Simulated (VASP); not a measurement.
A run of VASP 6.6.1:

INCAR

```
SYSTEM = PbS2
PREC = Accurate ; ENCUT = 500
EDIFF = 1E-6 ; ISMEAR = -1
SIGMA = 0.05 ; LREAL = .False.
LASPH = .True. ; NELM = 120
ALGO = Normal ; ISIF = 2
LWAVE = .False. ; LCHARG = .False.
GGA = PE ; NBANDS = 20
GGA_COMPAT = .False.
```

The input KPOINTS:

```
Automatic mesh
0
Gamma
  6 6 6
  0 0 0
```

Contents of POSCAR:

```
PbS2
1.0
    1.9098773987      1.1026682303      5.8973836042
   -1.9098773987      1.1026682303      5.8973836042
    0.0000000000     -2.2053364605      5.8973836042
Pb S
1 2
Direct
    0.0000000000      0.0000000000      0.0000000000
    0.2472450479      0.2472450479      0.2472450479
    0.7527549521      0.7527549521      0.7527549521
```

Potentials or basis: VASP PAW PBE potentials, release 64 (Pb_d, S).

Command:

```sh
$ cat potpaw_PBE.64/Pb_d/POTCAR potpaw_PBE.64/S/POTCAR > POTCAR
$ mpirun -np 1 vasp_std > vasp.out
```

Hardware: 1 thread of Intel(R) Xeon(R) Processor (Emerald Rapids), with other jobs on the host.

Question: Estimate the wall time of this run.

Answer: It took 3 min on 1 thread of Intel(R) Xeon(R) Processor (Emerald Rapids), with other jobs on the host, peak memory 0.33 GiB. Counts: scf iterations 14, k points 32.
